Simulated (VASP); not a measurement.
# LiNbO3: single point with LDA

LiNbO3:

```xyz
10
Lattice="2.5333 1.4626 4.5630 -2.5333 1.4626 4.5630 0.0000 -2.9252 4.5630" Properties=species:S:1:pos:R:3 pbc="T T T"
Li    0.0000    0.0000    9.6584
Li    0.0000    0.0000    2.8138
Nb    0.0000    0.0000   13.5395
Nb    0.0000    0.0000    6.6950
O     1.5498   -0.1328    8.0849
O    -0.6599    1.4086    8.0849
O    -0.8899   -1.2758    8.0849
O     0.9835    1.3298    5.8034
O     0.6599   -1.5166    5.8034
O    -1.6434    0.1868    5.8034
```

- Program: VASP 6.6.1
- Task: single point
- Functional: LDA
- Potentials or basis: VASP PAW LDA potentials, release 64 (Li_sv, Nb_sv, O)
- Cutoff: 520 eV
- k mesh: 6 × 6 × 6
- Occupations: gaussian, width 0.02 eV
- Spin: no spin polarisation

* Largest force: 0.080 eV/Å
* Band gap on the k mesh: 3.50 eV (least direct gap 3.53 eV)

Forces in eV/Å, atoms in the order of the input:
```
Li   0.000  0.000 -0.003
Li   0.000  0.000 -0.003
Nb   0.000  0.000  0.080
Nb   0.000  0.000  0.080
O   -0.025  0.027 -0.026
O   -0.011 -0.035 -0.026
O    0.035  0.008 -0.026
O    0.025  0.027 -0.026
O    0.011 -0.035 -0.026
O   -0.035  0.008 -0.026
```

Levels at points of the mesh, in eV from the valence-band top:
| k point | band 32 | band 33 | band 34 | band 35 | band 36 | band 37 |
| --- | --- | --- | --- | --- | --- | --- |
| (0.00, 0.00, 0.00) | -0.52 | -0.02 | -0.02 | 3.50 | 3.50 | 3.94 |
| (0.50, 0.00, 0.00) | -0.29 | -0.19 | -0.19 | 3.91 | 3.91 | 4.76 |
| (0.50, 0.50, 0.00) | -0.67 | -0.43 | -0.23 | 3.58 | 4.08 | 4.60 |
| (0.50, 0.50, 0.50) | -0.30 | -0.30 | -0.30 | 4.69 | 4.69 | 4.91 |

Run time: 2.9 min on 1 thread of Intel(R) Xeon(R) Platinum 8259CL CPU @ 2.50GHz (Skylake/Cascade Lake) (shared host), peak memory 0.27 GiB.

 A k mesh can miss the band edges.
